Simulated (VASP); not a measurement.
# Mg5Te3 (R-3m) in VASP: single point with PBE

Aim: the single point of Mg5Te3 with PBE.

Everything below comes from runs of VASP 6.6.1. Logs are shortened: lines on timing, memory, paths and dates and some standing lists are left out, and cuts for length are marked.

## Step 1: The cell of the first run

It takes space group R-3m (No. 166, trigonal). The conventional cell has a = 6.660 Å, b = 6.660 Å, c = 20.343 Å, α = 90.00°, β = 90.00°, γ = 120.00°. Within 4.4 Å of Mg (site symmetry 2/m) lie 8 Mg at 3.33 to 3.59 Å and 4 Te at 3.90 Å. Mg (site symmetry 3m) has 7 Mg at 2.70 to 3.59 Å and 3 Te at 2.80 Å within 3.6 Å. Within 3.7 Å of Te (site symmetry 2/m) lie 2 Mg at 2.80 Å and 4 Te at 3.33 Å.

The cell was generated, and may not be a known phase.

## Step 2: Single point, PBE

Input file INCAR:

```
SYSTEM = Mg5Te3
PREC = Accurate ; ENCUT = 600
EDIFF = 1E-6 ; ISMEAR = 0
SIGMA = 0.2 ; LREAL = .FALSE.
LASPH = .TRUE. ; NELM = 120
ALGO = Normal ; ISIF = 2
LWAVE = .FALSE. ; LCHARG = .FALSE.
GGA = PE ; NBANDS = 24
GGA_COMPAT = .FALSE.
```

Input file KPOINTS:

```
regular mesh
0
G
  3 3 3
  0 0 0
```

Input file POSCAR:

```
Mg5Te3
1.0
    3.3297613992      1.9224386401      6.7809522675
   -3.3297613992      1.9224386401      6.7809522675
    0.0000000000     -3.8448772803      6.7809522675
Mg Te
5 3
Direct
    0.5000000000      0.5000000000      0.0000000000
    0.0000000000      0.5000000000      0.5000000000
    0.5000000000      0.0000000000      0.5000000000
    0.9336656560      0.9336656560      0.9336656560
    0.0663343440      0.0663343440      0.0663343440
    0.0000000000      0.0000000000      0.5000000000
    0.5000000000      0.0000000000      0.0000000000
    0.0000000000      0.5000000000      0.0000000000
```

Potentials or basis: VASP PAW PBE potentials, release 64 (Mg, Te).

On the command line:

```bash
$ cat potpaw_PBE.64/Mg/POTCAR potpaw_PBE.64/Te/POTCAR > POTCAR
$ mpirun -np 1 vasp_std > vasp.out
```

OUTCAR:

```text
SYSTEM = Mg5Te3
   PREC = Accurate
   ENCUT = 600
   EDIFF = 1E-6
   ISMEAR = 0
   LREAL = .FALSE.
   LASPH = .TRUE.
   NELM = 120
   ISIF = 2
   GGA = PE

 ion  position               nearest neighbor table
   1  0.500  0.500  0.000-   2 3.33   3 3.33   3 3.33   2 3.33   5 3.59   4 3.59   5 3.59   4 3.59

   2  0.000  0.500  0.500-   1 3.33   1 3.33   3 3.33   3 3.33   5 3.59   4 3.59   5 3.59   4 3.59

   3  0.500  0.000  0.500-   1 3.33   1 3.33   2 3.33   2 3.33   5 3.59   4 3.59   5 3.59   4 3.59

   4  0.934  0.934  0.934-   5 2.70   6 2.80   7 2.80   8 2.80   3 3.59   2 3.59   2 3.59   3 3.59
                             1 3.59   1 3.59
   5  0.066  0.066  0.066-   4 2.70   6 2.80   7 2.80   8 2.80   2 3.59   3 3.59   2 3.59   3 3.59
                             1 3.59   1 3.59
   6  0.000  0.000  0.500-   4 2.80   5 2.80   7 3.33   8 3.33   8 3.33   7 3.33
   7  0.500  0.000  0.000-   4 2.80   5 2.80   6 3.33   6 3.33   8 3.33   8 3.33
   8  0.000  0.500  0.000-   4 2.80   5 2.80   6 3.33   6 3.33   7 3.33   7 3.33

  LATTYP: Found a trigonal (rhomboedric) cell.
 ALAT       =     7.7951520161
 COS(alpha) =     0.6350721180

  Lattice vectors:

 A1 = (   3.3297613992,   1.9224386401,   6.7809522675)
 A2 = (  -3.3297613992,   1.9224386401,   6.7809522675)
 A3 = (   0.0000000000,  -3.8448772803,   6.7809522675)

Analysis of symmetry for initial positions (statically):
=====================================================================
 Subroutine PRICEL returns:
 Original cell was already a primitive cell.

 Routine SETGRP: Setting up the symmetry group for a
 trigonal (rhombohedral) supercell.

 Subroutine GETGRP returns: Found 12 space group operations
 (whereof 12 operations were pure point group operations)
 out of a pool of 12 trial point group operations.

The static configuration has the point symmetry D_3d.

Analysis of symmetry for dynamics (positions and initial velocities):
=====================================================================
 Subroutine PRICEL returns:
 Original cell was already a primitive cell.

 Routine SETGRP: Setting up the symmetry group for a
 trigonal (rhombohedral) supercell.

 Subroutine GETGRP returns: Found 12 space group operations
 (whereof 12 operations were pure point group operations)
 out of a pool of 12 trial point group operations.

The dynamic configuration has the point symmetry D_3d.

 Subroutine INISYM returns: Found 12 space group operations
 (whereof 12 operations are pure point group operations),
 and found     1 'primitive' translations

----------------------------------------------------------------------------------------

                                     Primitive cell

  volume of cell :     260.4399

  direct lattice vectors                    reciprocal lattice vectors
     3.329761399  1.922438640  6.780952268     0.150160909  0.086695442  0.049157304
    -3.329761399  1.922438640  6.780952268    -0.150160909  0.086695442  0.049157304
     0.000000000 -3.844877280  6.780952268     0.000000000 -0.173390883  0.049157304

  length of vectors
     7.795152016  7.795152016  7.795152016     0.180224413  0.180224413  0.180224413

  position of ions in fractional coordinates (direct lattice)
     0.500000000  0.500000000  0.000000000
     0.000000000  0.500000000  0.500000000
     0.500000000  0.000000000  0.500000000
     0.933665656  0.933665656  0.933665656
     0.066334344  0.066334344  0.066334344
     0.000000000  0.000000000  0.500000000
     0.500000000  0.000000000  0.000000000
     0.000000000  0.500000000  0.000000000

  ion indices of the primitive-cell ions
   primitive index   ion index
                 1           1
                 2           2
                 3           3
                 4           4
                 5           5
                 6           6
                 7           7
                 8           8

----------------------------------------------------------------------------------------

 KPOINTS: regular mesh

Automatic generation of k-mesh.
 Grid dimensions read from file:
 generate k-points for:    3    3    3

 Generating k-lattice:

  Cartesian coordinates                     Fractional coordinates (reciprocal lattice)
     0.050053636  0.028898481  0.016385768     0.333333333  0.000000000  0.000000000
    -0.050053636  0.028898481  0.016385768     0.000000000  0.333333333  0.000000000
     0.000000000 -0.057796961  0.016385768     0.000000000  0.000000000  0.333333333

  Length of vectors
     0.060074804  0.060074804  0.060074804

  Shift w.r.t. Gamma in fractional coordinates (k-lattice)
     0.000000000  0.000000000  0.000000000

 Subroutine IBZKPT returns following result:
 ===========================================

 Found      6 irreducible k-points:

 Following reciprocal coordinates:
            Coordinates               Weight
  0.000000  0.000000  0.000000      1.000000
  0.333333  0.000000  0.000000      6.000000
  0.333333  0.333333  0.000000      6.000000
 -0.333333  0.333333  0.000000      6.000000
  0.333333  0.333333  0.333333      2.000000
 -0.333333  0.333333  0.333333      6.000000
   k-points           NKPTS =      6   k-points in BZ     NKDIM =      6   number of bands    NBANDS=     24
   number of dos      NEDOS =    301   number of ions     NIONS =      8
   total plane-waves  NPLWV = 262144
   dimension x,y,z NGX =    64 NGY =   64 NGZ =   64
   dimension x,y,z NGXF=   128 NGYF=  128 NGZF=  128
   ions per type =               5   3
   NGX,Y,Z   is equivalent  to a cutoff of  13.65, 13.65, 13.65 a.u.
   NGXF,Y,Z  is equivalent  to a cutoff of  27.30, 27.30, 27.30 a.u.
 SYSTEM =  Mg5Te3
   PREC   = accura    normal or accurate (medium, high low for compatibility)
   ISTART =      0    job   : 0-new  1-cont  2-samecut
   ICHARG =      2    charge: 1-file 2-atom 10-const
   ISPIN  =      1    spin polarized calculation?
   LNONCOLLINEAR =      F non collinear calculations
   LSORBIT =      F    spin-orbit coupling
   LASPH  =      T    aspherical Exc in radial PAW
   ENCUT  =  600.0 eV  44.10 Ry    6.64 a.u.  15.57 15.57 15.57*2*pi/ulx,y,z
   NELM   =    120;   NELMIN=  2; NELMDL= -5     # of ELM steps
   EDIFF  = 0.1E-05   stopping-criterion for ELM
   LREAL  =      F    real-space projection
   EDIFFG = 0.1E-04   stopping-criterion for IOM
   NSW    =      0    number of steps for IOM
   IBRION =     -1    ionic relax: 0-MD 1-quasi-New 2-CG
   NFREE  =      0    steps in history (QN), initial steepest desc. (CG)
   ISIF   =      2    stress and relaxation
   ISYM   =      2    0-nonsym 1-usesym 2-fastsym
   POTIM  = 0.5000    time-step for ionic-motion
   TEBEG  =    0.0;   TEEND  =   0.0 temperature during run
   PSTRESS=    0.0 pullay stress
   NELECT =      28.0000    total number of electrons
   NUPDOWN=      -1.0000    fix difference up-down
   EMIN   =  10.00;   EMAX   =-10.00  energy-range for DOS
   EFERMI =   0.00;   METHOD = LEGACY
   ISMEAR =     0;   SIGMA  =   0.20  broadening in eV -4-tet -1-fermi 0-gaus
   EFERMI_NEDOS =   21; number of points for ismear=-14 and -15
   IALGO  =     38    algorithm
   IMIX   =      4    mixing-type and parameters
     AMIX     =   0.40;   BMIX     =  1.00
     AMIX_MAG =   1.60;   BMIX_MAG =  1.00
  volume/ion in A,a.u.               =      32.55       219.69
  Fermi-wavevector in a.u.,A,eV,Ry     =   0.778440  1.471038  8.244701  0.605968
  Thomas-Fermi vector in A             =   1.881336
   LORBIT       =      0    0 simple, 1 ext, 2 COOP (PROOUT), +10 PAW based schemes
   GGA     = PE    functional components
   LHFCALC =     F    Hartree Fock is set to
   AEXX    =    0.0000 exact exchange contribution
   IVDW    =     0    specifies the selected vdW correction
   LEPSILON=     F    determine dielectric tensor
   LRPA    =     F    only Hartree local field effects (RPA)
 non-spin polarized calculation
 Gauss-broadening in eV      SIGMA  =   0.20
  energy-cutoff  :      600.00
  volume of cell :      260.44
 maximum number of plane-waves:      8709
 NGX is ok and might be reduce to    64

 number of electron      27.9999999 magnetization

 Free energy of the ion-electron system (eV)
  ---------------------------------------------------
  ext. energy  EPLUGINS =         0.00000000
  ---------------------------------------------------
  free energy    TOTEN  =       -16.25328546 eV

  energy without entropy =      -16.13638239  energy(sigma->0) =      -16.19483392

 E-fermi :   2.7079     XC(G=0):  -7.9520

 val. band max:        2.7063714224   @ k =   0.3333   0.3333   0.0000
 cond. band min:       2.7402984019   @ k =   0.3333   0.3333   0.3333
 fundamental gap:      0.0339269795
 Fermi energy:         2.7079107068

 k-point     1 :       0.0000    0.0000    0.0000
  band No.  band energies     occupation
      1      -9.4165      2.00000
      2      -7.2248      2.00000
      3      -7.2248      2.00000
      4      -3.1306      2.00000
      5      -1.6028      2.00000
      6      -1.3076      2.00000
[... 16 lines left out ...]
     23       6.2721      0.00000
     24       6.2721      0.00000

 k-point     2 :       0.3333    0.0000    0.0000
  band No.  band energies     occupation
      1      -9.0964      2.00000
      2      -7.9359      2.00000
      3      -7.2651      2.00000
      4      -2.2544      2.00000
      5      -1.3412      2.00000
      6      -0.8622      2.00000
[... 16 lines left out ...]
     23       6.4625      0.00000
     24       6.9543      0.00000

 k-point     3 :       0.3333    0.3333    0.0000
  band No.  band energies     occupation
      1      -9.0919      2.00000
      2      -7.9345      2.00000
      3      -7.2698      2.00000
      4      -2.3916      2.00000
      5      -1.6003      2.00000
      6      -0.9295      2.00000
[... 16 lines left out ...]
     23       7.1365      0.00000
     24       7.2889      0.00000

 k-point     4 :      -0.3333    0.3333    0.0000
  band No.  band energies     occupation
      1      -8.5872      2.00000
      2      -8.5795      2.00000
      3      -7.3167      2.00000
      4      -1.7555      2.00000
      5      -1.3163      2.00000
      6      -0.4803      2.00000
[... 16 lines left out ...]
     23       7.3742      0.00000
     24       7.6597      0.00000

 k-point     5 :       0.3333    0.3333    0.3333
  band No.  band energies     occupation
      1      -9.4058      2.00000
      2      -7.2270      2.00000
      3      -7.2270      2.00000
      4      -3.3047      2.00000
      5      -2.3091      2.00000
      6      -0.6189      2.00000
[... 16 lines left out ...]
     23       6.3973      0.00000
     24       6.4825      0.00000

 k-point     6 :      -0.3333    0.3333    0.3333
  band No.  band energies     occupation
      1      -9.0857      2.00000
      2      -7.9402      2.00000
      3      -7.2686      2.00000
      4      -2.6217      2.00000
      5      -1.6474      2.00000
      6      -0.4326      2.00000
[... 16 lines left out ...]
     23       6.4712      0.00000
     24       6.9726      0.00000

------------------------ aborting loop because EDIFF is reached ----------------------------------------

  FORCE on cell =-STRESS in cart. coord.  units (eV):
  Direction    XX          YY          ZZ          XY          YZ          ZX
  --------------------------------------------------------------------------------------
  -------------------------------------------------------------------------------------
  Total        0.1861744      0.1861744     -0.0055654      0.0000000      0.0000000      0.0000000
  in kB        1.1453097      1.1453097     -0.0342374      0.0000000      0.0000000      0.0000000
  external PRESSURE =       0.7521273 kB  Pullay stress =       0.0000000 kB

 VOLUME and BASIS-vectors are now :
 -----------------------------------------------------------------------------
  energy-cutoff  :      600.00
  volume of cell :      260.44
      direct lattice vectors                 reciprocal lattice vectors
     3.329761399  1.922438640  6.780952268     0.150160909  0.086695442  0.049157304
    -3.329761399  1.922438640  6.780952268    -0.150160909  0.086695442  0.049157304
     0.000000000 -3.844877280  6.780952268     0.000000000 -0.173390883  0.049157304

 POSITION                                       TOTAL-FORCE (eV/Angst)
 -----------------------------------------------------------------------------------
      0.00000      1.92244      6.78095         0.000000      0.000000      0.000000
     -1.66488     -0.96122      6.78095        -0.000000      0.000000      0.000000
      1.66488     -0.96122      6.78095         0.000000      0.000000      0.000000
      0.00000     -0.00000     18.99343         0.000000      0.000000     -0.003264
      0.00000     -0.00000      1.34943         0.000000     -0.000000      0.003264
      0.00000     -1.92244      3.39048        -0.000000      0.000000      0.000000
      1.66488      0.96122      3.39048         0.000000      0.000000      0.000000
     -1.66488      0.96122      3.39048         0.000000      0.000000      0.000000
 -----------------------------------------------------------------------------------
    total drift:                                0.000000     -0.000000      0.000000

  FREE ENERGIE OF THE ION-ELECTRON SYSTEM (eV)
  ---------------------------------------------------
  free  energy   TOTEN  =       -16.2532854596 eV

  energy  without entropy=      -16.1363823863  energy(sigma->0) =      -16.19483392
```

It took 2 min on 1 thread of Intel Xeon 8481C, shared host; peak memory 0.56 GiB.

Results:

- Free energy: -16.2533 eV
- Pressure: 0.1 GPa
- Largest force: 0.003 eV/Å
- Band gap on the k mesh: zero (bands 14 and 15 overlap by 0.20 eV)

Forces in eV/Å, atoms in the order of the input:
```
Mg   0.000  0.000  0.000
Mg   0.000  0.000  0.000
Mg   0.000  0.000  0.000
Mg   0.000  0.000 -0.003
Mg   0.000  0.000  0.003
Te   0.000  0.000  0.000
Te   0.000  0.000  0.000
Te   0.000  0.000  0.000
```

Stress tensor (GPa, compression positive):
```
0.11 0.00 0.00
0.00 0.11 0.00
0.00 0.00 0.00
```

Caveat: the k points lie up to 0.38 Å⁻¹ apart; semilocal functionals underestimate gaps, and a narrow one can read as zero; spin-orbit coupling is left out, which moves the levels of the heavy elements.

The gap in the log of VASP goes by the Fermi energy; the results here count the filled bands.